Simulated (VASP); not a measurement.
# As in VASP: settings compared

The runs below take As through single point, with PBE+D3(BJ), PBE.

Program: VASP 6.6.1. These are calculated values, not measurements. Logs are shortened: lines on timing, memory, paths and dates and some standing lists are left out, and cuts for length are marked.

### Step 1. The cell of the first run

The cell holds a slab with vacuum, 2 atoms: a = 3.606 Å, b = 3.606 Å, c = 22.782 Å, α = 90.00°, β = 90.00°, γ = 120.00°.

### Step 2. Single point, PBE+D3(BJ)

Contents of INCAR:

```
SYSTEM = As
PREC     = Accurate       ! precision mode
ENCUT    = 400            ! plane-wave cutoff, eV
EDIFF    = 1E-6           ! SCF threshold, eV
ISMEAR   = 0              ! smearing method
SIGMA    = 0.02           ! smearing width, eV
LREAL    = .FALSE.        ! projectors in reciprocal space
LASPH    = .TRUE.         ! aspherical terms in the spheres
NELM     = 120            ! most SCF steps
ALGO     = Normal         ! electronic algorithm
ISIF     = 2              ! what is computed and relaxed
LWAVE    = .FALSE.        ! write WAVECAR
LCHARG   = .TRUE.         ! write CHGCAR
LDIPOL   = .TRUE.       
IDIPOL   = 3            
DIPOL    = 0.5 0.5 0.500
GGA      = PE             ! functional
IVDW     = 12             ! dispersion correction
LELF     = .TRUE.         ! ELF
LVHAR    = .TRUE.       
LVACPOTAV= .TRUE.       
NBANDS   = 12             ! bands
GGA_COMPAT= .FALSE.      
NELMDL   = -8
```

Contents of KPOINTS:

```
regular mesh
0
G
  12 12 1
  0 0 0
```

Contents of POSCAR:

```
As
1.0
    3.6055096700      0.0000000000      0.0000000000
   -1.8027548350      3.1224629670      0.0000000000
    0.0000000000      0.0000000000     22.7821770020
As
2
Direct
    0.3333333333      0.6666666667      0.4694698075
    0.6666666667      0.3333333333      0.5305301925
```

Potentials or basis: VASP PAW PBE potentials, release 64 (As).

Launch:

```sh
$ cat potpaw_PBE.64/As/POTCAR > POTCAR
$ mpirun -np 1 vasp_std > vasp.out
```

OUTCAR:

```text
SYSTEM = As
   PREC = Accurate
   ENCUT = 400
   EDIFF = 1E-6
   ISMEAR = 0
   LREAL = .FALSE.
   LASPH = .TRUE.
   NELM = 120
   ISIF = 2
   GGA = PE
   IVDW = 12
   NELMDL = -8
 IVDW          = 12

 ion  position               nearest neighbor table
   1  0.333  0.667  0.469-   2 2.50   2 2.50   2 2.50
   2  0.667  0.333  0.531-   1 2.50   1 2.50   1 2.50

  LATTYP: Found a hexagonal cell.
 ALAT       =     3.6055096700
 C/A-ratio  =     6.3187119401

  Lattice vectors:

 A1 = (   3.6055096700,   0.0000000000,   0.0000000000)
 A2 = (  -1.8027548350,   3.1224629670,   0.0000000000)
 A3 = (   0.0000000000,   0.0000000000,  22.7821770020)

Analysis of symmetry for initial positions (statically):
=====================================================================
 Subroutine PRICEL returns:
 Original cell was already a primitive cell.

 Routine SETGRP: Setting up the symmetry group for a
 hexagonal supercell.

 Subroutine GETGRP returns: Found 12 space group operations
 (whereof 12 operations were pure point group operations)
 out of a pool of 24 trial point group operations.

The static configuration has the point symmetry D_3d.

Analysis of symmetry for dynamics (positions and initial velocities):
=====================================================================
 Subroutine PRICEL returns:
 Original cell was already a primitive cell.

 Routine SETGRP: Setting up the symmetry group for a
 hexagonal supercell.

 Subroutine GETGRP returns: Found 12 space group operations
 (whereof 12 operations were pure point group operations)
 out of a pool of 24 trial point group operations.

The dynamic configuration has the point symmetry D_3d.

 Subroutine INISYM returns: Found 12 space group operations
 (whereof 12 operations are pure point group operations),
 and found     1 'primitive' translations

----------------------------------------------------------------------------------------

                                     Primitive cell

  volume of cell :     256.4834

  direct lattice vectors                    reciprocal lattice vectors
     3.605509670  0.000000000  0.000000000     0.277353299  0.160130002  0.000000000
    -1.802754835  3.122462967  0.000000000     0.000000000  0.320260003  0.000000000
     0.000000000  0.000000000 22.782177002     0.000000000  0.000000000  0.043893961

  length of vectors
     3.605509670  3.605509669 22.782177002     0.320260003  0.320260003  0.043893961

  position of ions in fractional coordinates (direct lattice)
     0.333333333  0.666666667  0.469469807
     0.666666667  0.333333333  0.530530193

  ion indices of the primitive-cell ions
   primitive index   ion index
                 1           1
                 2           2

----------------------------------------------------------------------------------------

 KPOINTS: regular mesh

Automatic generation of k-mesh.
 Grid dimensions read from file:
 generate k-points for:   12   12    1

 Generating k-lattice:

  Cartesian coordinates                     Fractional coordinates (reciprocal lattice)
     0.023112775  0.013344167  0.000000000     0.083333333  0.000000000  0.000000000
     0.000000000  0.026688334  0.000000000     0.000000000  0.083333333  0.000000000
     0.000000000  0.000000000  0.043893961     0.000000000  0.000000000  1.000000000

  Length of vectors
     0.026688334  0.026688334  0.043893961

  Shift w.r.t. Gamma in fractional coordinates (k-lattice)
     0.000000000  0.000000000  0.000000000

 Subroutine IBZKPT returns following result:
 ===========================================

 Found     19 irreducible k-points:

 Following reciprocal coordinates:
            Coordinates               Weight
  0.000000  0.000000  0.000000      1.000000
  0.083333 -0.000000  0.000000      6.000000
  0.166667 -0.000000  0.000000      6.000000
  0.250000 -0.000000  0.000000      6.000000
  0.333333 -0.000000  0.000000      6.000000
  0.416667 -0.000000  0.000000      6.000000
[... 11 lines left out ...]
  0.333333  0.250000  0.000000     12.000000
  0.333333  0.333333  0.000000      2.000000
   k-points           NKPTS =     19   k-points in BZ     NKDIM =     19   number of bands    NBANDS=     12
   number of dos      NEDOS =    301   number of ions     NIONS =      2
   total plane-waves  NPLWV =  86400
   dimension x,y,z NGX =    24 NGY =   24 NGZ =  150
   dimension x,y,z NGXF=    48 NGYF=   48 NGZF=  300
   ions per type =               2
   NGX,Y,Z   is equivalent  to a cutoff of  11.07, 11.07, 10.95 a.u.
   NGXF,Y,Z  is equivalent  to a cutoff of  22.13, 22.13, 21.89 a.u.
 SYSTEM =  As
   PREC   = accura    normal or accurate (medium, high low for compatibility)
   ISTART =      0    job   : 0-new  1-cont  2-samecut
   ICHARG =      2    charge: 1-file 2-atom 10-const
   ISPIN  =      1    spin polarized calculation?
   LNONCOLLINEAR =      F non collinear calculations
   LSORBIT =      F    spin-orbit coupling
   LASPH  =      T    aspherical Exc in radial PAW
   ENCUT  =  400.0 eV  29.40 Ry    5.42 a.u.   5.88  5.88 37.15*2*pi/ulx,y,z
   NELM   =    120;   NELMIN=  2; NELMDL= -8     # of ELM steps
   EDIFF  = 0.1E-05   stopping-criterion for ELM
   LREAL  =      F    real-space projection
   EDIFFG = 0.1E-04   stopping-criterion for IOM
   NSW    =      0    number of steps for IOM
   IBRION =     -1    ionic relax: 0-MD 1-quasi-New 2-CG
   NFREE  =      0    steps in history (QN), initial steepest desc. (CG)
   ISIF   =      2    stress and relaxation
   ISYM   =      2    0-nonsym 1-usesym 2-fastsym
   POTIM  = 0.5000    time-step for ionic-motion
   TEBEG  =    0.0;   TEEND  =   0.0 temperature during run
   PSTRESS=    0.0 pullay stress
   NELECT =      10.0000    total number of electrons
   NUPDOWN=      -1.0000    fix difference up-down
   EMIN   =  10.00;   EMAX   =-10.00  energy-range for DOS
   EFERMI =   0.00;   METHOD = LEGACY
   ISMEAR =     0;   SIGMA  =   0.02  broadening in eV -4-tet -1-fermi 0-gaus
   EFERMI_NEDOS =   21; number of points for ismear=-14 and -15
   IALGO  =     38    algorithm
   IMIX   =      4    mixing-type and parameters
     AMIX     =   0.40;   BMIX     =  1.00
     AMIX_MAG =   1.60;   BMIX_MAG =  1.00
  volume/ion in A,a.u.               =     128.24       865.42
  Fermi-wavevector in a.u.,A,eV,Ry     =   0.555122  1.049028  4.192777  0.308160
  Thomas-Fermi vector in A             =   1.588723
   LORBIT       =      0    0 simple, 1 ext, 2 COOP (PROOUT), +10 PAW based schemes
   GGA     = PE    functional components
   LHFCALC =     F    Hartree Fock is set to
   AEXX    =    0.0000 exact exchange contribution
   IVDW    =    12    specifies the selected vdW correction
   LEPSILON=     F    determine dielectric tensor
   LRPA    =     F    only Hartree local field effects (RPA)
 non-spin polarized calculation
 Gauss-broadening in eV      SIGMA  =   0.02
  energy-cutoff  :      400.00
  volume of cell :      256.48
 maximum number of plane-waves:      4680
 NGX is ok and might be reduce to    24

 number of electron      10.0000000 magnetization

 number of electron       9.9999997 magnetization

 dipolmoment           0.000000      0.000000     -0.000000 electrons x Angstroem

 Free energy of the ion-electron system (eV)
  ---------------------------------------------------
  ext. energy  EPLUGINS =         0.00000000
  ---------------------------------------------------
  free energy    TOTEN  =        -9.33311267 eV

  energy without entropy =       -9.33311267  energy(sigma->0) =       -9.33311267

 E-fermi :  -3.6437     XC(G=0):  -2.2996

 val. band max:       -3.7398704359   @ k =   0.0000   0.0000   0.0000
 cond. band min:      -2.1033017486   @ k =   0.3333  -0.0000   0.0000
 fundamental gap:      1.6365686873
 Fermi energy:        -3.6436878548

 k-point     1 :       0.0000    0.0000    0.0000
  band No.  band energies     occupation
      1     -17.2027      2.00000
      2     -10.8740      2.00000
      3      -4.2529      2.00000
      4      -3.7399      2.00000
      5      -3.7399      2.00000
      6      -1.7947      0.00000
      7      -0.2280      0.00000
      8      -0.2280      0.00000
      9       1.1360      0.00000
     10       1.3668      0.00000
     11       1.9460      0.00000
     12       2.3706      0.00000

 k-point     2 :       0.0833   -0.0000    0.0000
  band No.  band energies     occupation
      1     -17.1106      2.00000
      2     -10.8624      2.00000
      3      -4.6306      2.00000
      4      -4.2087      2.00000
      5      -3.9456      2.00000
      6      -1.1693      0.00000
      7      -0.3387      0.00000
      8      -0.0166      0.00000
      9       1.2660      0.00000
     10       1.4773      0.00000
     11       2.0526      0.00000
     12       2.4809      0.00000

 k-point     3 :       0.1667   -0.0000    0.0000
  band No.  band energies     occupation
      1     -16.8371      2.00000
      2     -10.8758      2.00000
      3      -5.9429      2.00000
      4      -4.4021      2.00000
      5      -4.1146      2.00000
      6      -1.4701      0.00000
      7       0.3468      0.00000
      8       0.4008      0.00000
      9       1.5952      0.00000
     10       1.8143      0.00000
     11       2.3629      0.00000
     12       2.7957      0.00000
[... 211 lines left out ...]
 k-point    18 :       0.3333    0.2500    0.0000
  band No.  band energies     occupation
      1     -14.2899      2.00000
      2     -13.0692      2.00000
      3      -7.8588      2.00000
      4      -6.1669      2.00000
      5      -5.2583      2.00000
      6      -1.4544      0.00000
      7       0.3852      0.00000
      8       0.9527      0.00000
      9       4.0084      0.00000
     10       4.6317      0.00000
     11       4.8428      0.00000
     12       5.3090      0.00000

 k-point    19 :       0.3333    0.3333    0.0000
  band No.  band energies     occupation
      1     -13.6644      2.00000
      2     -13.6644      2.00000
      3      -8.0884      2.00000
      4      -5.6940      2.00000
      5      -5.6940      2.00000
      6      -1.6973      0.00000
      7       0.8605      0.00000
      8       0.8605      0.00000
      9       4.3594      0.00000
     10       5.1760      0.00000
     11       5.1760      0.00000
     12       5.9652      0.00000

------------------------ aborting loop because EDIFF is reached ----------------------------------------

 Edisp (eV)   -0.41567

 E8    (eV) :    -0.1887

  FORCE on cell =-STRESS in cart. coord.  units (eV):
  Direction    XX          YY          ZZ          XY          YZ          ZX
  --------------------------------------------------------------------------------------
  -------------------------------------------------------------------------------------
  Total      -0.36678    -0.36678     0.07161     0.00000     0.00000     0.00000
  in kB      -2.29120    -2.29120     0.44730     0.00000     0.00000     0.00000
  external pressure =       -1.38 kB  Pullay stress =        0.00 kB

 VOLUME and BASIS-vectors are now :
 -----------------------------------------------------------------------------
  energy-cutoff  :      400.00
  volume of cell :      256.48
      direct lattice vectors                 reciprocal lattice vectors
     3.605509670  0.000000000  0.000000000     0.277353299  0.160130002  0.000000000
    -1.802754835  3.122462967  0.000000000     0.000000000  0.320260003  0.000000000
     0.000000000  0.000000000 22.782177002     0.000000000  0.000000000  0.043893961

 POSITION                                       TOTAL-FORCE (eV/Angst)
 -----------------------------------------------------------------------------------
     -0.00000      2.08164     10.69554        -0.000000     -0.000000     -0.057166
      1.80275      1.04082     12.08663         0.000000      0.000000      0.057166
 -----------------------------------------------------------------------------------
    total drift:                                0.000000     -0.000000      0.000000

  FREE ENERGIE OF THE ION-ELECTRON SYSTEM (eV)
  ---------------------------------------------------
  free  energy   TOTEN  =        -9.7487798411 eV

  energy  without entropy=       -9.7487798411  energy(sigma->0) =       -9.74877984

 vacuum level on the upper side and lower side of the slab         1.651         1.651
```

It took 43 s on 1 thread of Intel Xeon (Emerald Rapids), shared host; peak memory 0.28 GiB.

Results:

```yaml
Free_energy: -9.7488 eV
Largest_force: 0.057 eV/Å
Band_gap_on_the_k_mesh: 1.64 eV (least direct gap 1.95 eV)
Dispersion_energy_per_atom: -0.208 eV
```

Forces in eV/Å, atoms in the order of the input:
```
As   0.000  0.000 -0.057
As   0.000  0.000  0.057
```

### Step 3. Single point, PBE

This run uses another cell than the first one.

Contents of INCAR:

```
  PREC = Accurate
  ENCUT = 400
  EDIFF = 1E-6
  ISMEAR = 0
  SIGMA = 0.05
  LREAL = F
  LASPH = T
  NELM = 120
  ALGO = Normal
  ISIF = 2
  LWAVE = F
  LCHARG = T
  LDIPOL = T
  IDIPOL = 3
  DIPOL = 0.5 0.5 0.500
  GGA = PE
  LELF = T
  LVHAR = T
  LVACPOTAV = T
  NBANDS = 12
  GGA_COMPAT = F
  NELMDL = -8
```

Contents of KPOINTS:

```
regular mesh
0
Gamma
  12 12 1
```

Contents of POSCAR:

```
As
1.0
    3.7615937970      0.0000000000      0.0000000000
   -1.8807968990      3.2576357870      0.0000000000
    0.0000000000      0.0000000000     22.5020121400
As
2
Direct
    0.3333333333      0.6666666667      0.4722023510
    0.6666666667      0.3333333333      0.5277976490
```

Potentials or basis: VASP PAW PBE potentials, release 64 (As).

Launch:

```sh
$ cat potpaw_PBE.64/As/POTCAR > POTCAR
$ mpirun -np 1 vasp_std > vasp.out
```

It took 80 s on 1 thread of Intel Xeon 8481C, shared host; peak memory 0.33 GiB.

The run converged. Its results:

- Free energy: -9.1964 eV
- Largest force: 1.260 eV/Å
- Band gap on the k mesh: 0.66 eV (least direct gap 0.70 eV)

Forces on the atoms (eV/Å):
```
As   0.000  0.000 -1.260
As   0.000  0.000  1.260
```

Levels at points of the mesh, in eV from the valence-band top:
| k point | band 1 | band 2 | band 3 | band 4 | band 5 | band 6 | band 7 | band 8 | band 9 | band 10 |
| --- | --- | --- | --- | --- | --- | --- | --- | --- | --- | --- |
| (0.00, 0.00, 0.00) | -13.48 | -6.85 | -0.94 | -0.94 | -0.03 | 0.66 | 2.87 | 2.87 | 4.87 | 5.08 |
| (0.50, 0.00, 0.00) | -11.33 | -9.41 | -3.24 | -2.56 | -1.34 | 1.39 | 3.56 | 4.42 | 6.44 | 8.01 |

### Step 4. Single point, PBE

This run uses another cell than the first one.

Contents of INCAR:

```
SYSTEM = As
ALGO     = Normal         ! electronic algorithm
DIPOL    = 0.5 0.5 0.428
EDIFF    = 1E-6           ! SCF threshold, eV
ENCUT    = 400            ! plane-wave cutoff, eV
GGA      = PE             ! functional
GGA_COMPAT= .FALSE.      
IDIPOL   = 3            
ISIF     = 2              ! what is computed and relaxed
ISMEAR   = 0              ! smearing method
LASPH    = .TRUE.         ! aspherical terms in the spheres
LCHARG   = .TRUE.         ! write CHGCAR
LDIPOL   = .TRUE.       
LELF     = .TRUE.         ! ELF
LREAL    = .FALSE.        ! projectors in reciprocal space
LVACPOTAV= .TRUE.       
LVHAR    = .TRUE.       
LWAVE    = .FALSE.        ! write WAVECAR
NBANDS   = 12             ! bands
NELM     = 120            ! most SCF steps
NELMDL   = -8           
PREC     = Accurate       ! precision mode
SIGMA    = 0.02           ! smearing width, eV
```

Contents of KPOINTS:

```
k-points
0
G
  12 12 1
  0 0 0
```

Contents of POSCAR:

```
As
1.0
    3.7615937970      0.0000000003      0.0000000000
   -1.8807968988      3.2576357868      0.0000000000
    0.0000000000      0.0000000000     26.3020121410
As
2
Direct
    0.3333333333      0.6666666667      0.4020756754
    0.6666666667      0.3333333333      0.4534486860
```

Launch:

```sh
$ cat potpaw_PBE.64/As/POTCAR > POTCAR
$ mpirun -np 1 vasp_std > vasp.out
```

Run time: 78 s. Hardware: 1 thread of Intel Xeon 8481C, shared host; peak memory 0.36 GiB.

Results (log left out):

```yaml
Free_energy: -9.2622 eV
Largest_force: 0.066 eV/Å
Band_gap_on_the_k_mesh: 1.28 eV (least direct gap 1.34 eV)
```

Forces in eV/Å, atoms in the order of the input:
```
As   0.000  0.000 -0.066
As   0.000  0.000  0.066
```

Levels at points of the mesh, in eV from the valence-band top:
| k point | band 2 | band 3 | band 4 | band 5 | band 6 | band 7 | band 8 | band 9 |
| --- | --- | --- | --- | --- | --- | --- | --- | --- |
| (0.00, 0.00, 0.00) | -6.85 | -0.29 | -0.29 | -0.05 | 1.28 | 3.21 | 3.21 | 5.06 |
| (0.50, 0.00, 0.00) | -8.94 | -3.01 | -1.90 | -1.20 | 1.87 | 3.46 | 4.40 | 6.53 |

### Step 5. The runs side by side

```tsv
level	cell	smearing	gap on the mesh (eV)	largest force (eV/Å)
PBE+D3(BJ)	a = 3.606, b = 3.606, c = 22.782 Å, angles 90.0, 90.0, 120.0°, 2 atoms, atomic positions A	gaussian 0.02 eV	1.64	0.06
PBE	a = 3.762, b = 3.762, c = 22.502 Å, angles 90.0, 90.0, 120.0°, 2 atoms, atomic positions B	gaussian 0.05 eV	0.66	1.26
PBE	a = 3.762, b = 3.762, c = 26.302 Å, angles 90.0, 90.0, 120.0°, 2 atoms, atomic positions C	gaussian 0.02 eV	1.28	0.07
```

Alike in all rows: task single point; potentials or basis VASP PAW PBE potentials, release 64 (As); no spin polarisation; k mesh 12 × 12 × 1; cutoff (eV) 400.

Absolute energies hang on the potentials; compare differences alone.
